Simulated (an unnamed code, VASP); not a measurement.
# Two plane-wave programs on TiSi

INCAR

```
SYSTEM = TiSi
PREC     = Accurate       ! precision mode
ENCUT    = 500            ! plane-wave cutoff, eV
EDIFF    = 1E-6           ! SCF threshold, eV
ISMEAR   = -1             ! smearing method
SIGMA    = 0.08           ! smearing width, eV
LREAL    = .False.        ! projectors in reciprocal space
LASPH    = .True.         ! aspherical terms in the spheres
NELM     = 120            ! most SCF steps
ALGO     = Normal         ! electronic algorithm
ISIF     = 2              ! what is computed and relaxed
LWAVE    = .False.        ! write WAVECAR
LCHARG   = .False.        ! write CHGCAR
GGA      = PS             ! functional
NBANDS   = 15             ! bands
GGA_COMPAT= .False.
```

The input KPOINTS:

```
regular mesh
0
Gamma
  14 14 14
  0 0 0
```

The input POSCAR:

```
TiSi
1.0
    0.0000000000      2.2986258848      2.2986258848
    2.2986258848      0.0000000000      2.2986258848
    2.2986258848      2.2986258848      0.0000000000
Ti Si
1 1
Direct
    0.0000000000      0.0000000000      0.0000000000
    0.5000000000      0.5000000000      0.5000000000
```

Input for the unnamed code:

```yaml
crystal:
  lattice:
    - [0.0, 2.2986258848, 2.2986258848]
    - [2.2986258848, 0.0, 2.2986258848]
    - [2.2986258848, 2.2986258848, 0.0]
  atoms:
    - { symbol: Ti, position: [0.0, 0.0, 0.0] }
    - { symbol: Si, position: [0.5, 0.5, 0.5] }
kpoints:
  mp_grid: { grid: [14, 14, 14] }
scf:
  occupations: { method: fermi_dirac, width: 0.08 }
hamiltonian:
  xc: pbesol
  pseudopotentials: { kind: paw }
output:
  forces: true
  stress: true
  eigenvalues: true
```

Change from the starting cell: volume scaled by 0.76, to set the pressure.

Alike in both runs: task single point; functional PBEsol; k mesh 14 × 14 × 14; occupations fermi-dirac, width 0.08 eV; no spin polarisation.

|  | VASP | unnamed code |
| --- | --- | --- |
| version | VASP 6.6.1 | unnamed code |
| potentials or method | VASP PAW PBE potentials, release 64 (Ti_sv, Si) | PAW with the unnamed code's default frozen-core files, scalar-relativistic |
| plane-wave cutoff (eV) | 500 | 420 |
| valence electrons in the cell | 16 | 16 |

The unnamed code gave:

```
pressure (GPa) : 56.1
```

**Question.** Estimate VASP's values.

**Answer.** Pressure (GPa): 56.2.

VASP's potentials were made for PBE, not for PBEsol. Both programs put the cell under a high pressure, so it lies far from rest at this level. The functional is the same, so the differences come from potentials, cutoffs and numerics.

Cost of the runs:

|  | unnamed code | VASP |
| --- | --- | --- |
| wall time | 1.8 s | not given |
| run on | 1 thread | 1 core |
| processor | Arm Neoverse V2 | Intel Xeon 8259CL |
| launch command | `dft run input.yaml --threads 1 --pin off --max-ram 3584MiB --backend cpu --events-out ev --progress --plain --runs-dir out` | `mpirun -np 1 vasp_std > vasp.out` |

Each run was timed once on a shared host, so it is rough. A time includes anything else that the run computed. The unnamed code was a development build.
